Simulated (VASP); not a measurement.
**MgF2: single point with PBE**

MgF2:

```
Mg F
1.0
     4.63234    0.03334    0.91816
    -0.60227    4.94115    0.17449
     0.17536    0.16460    5.39301
Mg F
4 8
Cartesian
  3.3534 2.4637 6.2977
  2.4789 3.7901 3.8026
  0.9259 0.6898 5.4872
  1.7679 1.1080 2.8671
  0.7273 4.5723 2.2810
  4.1563 0.8382 2.8212
  3.7399 0.8501 5.1482
  1.6500 3.9491 0.4818
  2.3427 5.1927 1.7764
  3.2770 2.5268 3.2373
  0.4975 3.8288 4.3323
  -0.1219 2.9599 0.6180
```

| Property | Result |
| --- | --- |
| Program | VASP 6.6.1 |
| Task | single point |
| Functional | PBE |
| Potentials or basis | VASP PAW PBE potentials, release 64 (Mg, F) |
| Cutoff | 520 eV |
| k mesh | 3 × 3 × 3 |
| Occupations | methfessel-paxton, width 0.15 eV |
| Spin | no spin polarisation |
| Dipole correction | no |
| Further INCAR settings | ALGO = Normal; EDIFF = 1e-07; NBANDS = 44 |

The pressure is 41.7 GPa and the largest force is 8.525 eV/Å. The band gap on the k mesh is zero (band 32 reaches 3.52 eV, above the bottom of band 33 at 3.42 eV).

Forces on the atoms (eV/Å):
```
Mg  -3.309 -1.227 -2.273
Mg  -3.177  7.436  2.700
Mg  -1.404 -2.960  1.903
Mg  -0.384  1.526  0.897
F   -4.983 -3.834  0.865
F    4.907 -1.038  1.946
F    2.132  2.610 -2.126
F    4.162 -3.361 -2.367
F    1.709  3.054 -0.298
F   -1.313 -2.640 -0.770
F   -0.059  1.763 -5.029
F    1.719 -1.328  4.551
```

Stress tensor (GPa, compression positive):
```
38.40 13.00 -4.63
13.00 31.62  4.07
-4.63  4.07 55.07
```

Levels at points of the mesh, in eV from the Fermi level:
| k point | band 30 | band 31 | band 32 | band 33 | band 34 | band 35 |
| --- | --- | --- | --- | --- | --- | --- |
| (0.00, 0.00, 0.00) | -1.27 | -1.01 | -0.69 | -0.10 | 2.78 | 4.25 |

It took 52 s on 1 thread of Intel(R) Xeon(R) 6975P-C (Granite Rapids) (shared host), peak memory 0.24 GiB.

Caveat: the k points lie up to 0.46 Å⁻¹ apart.
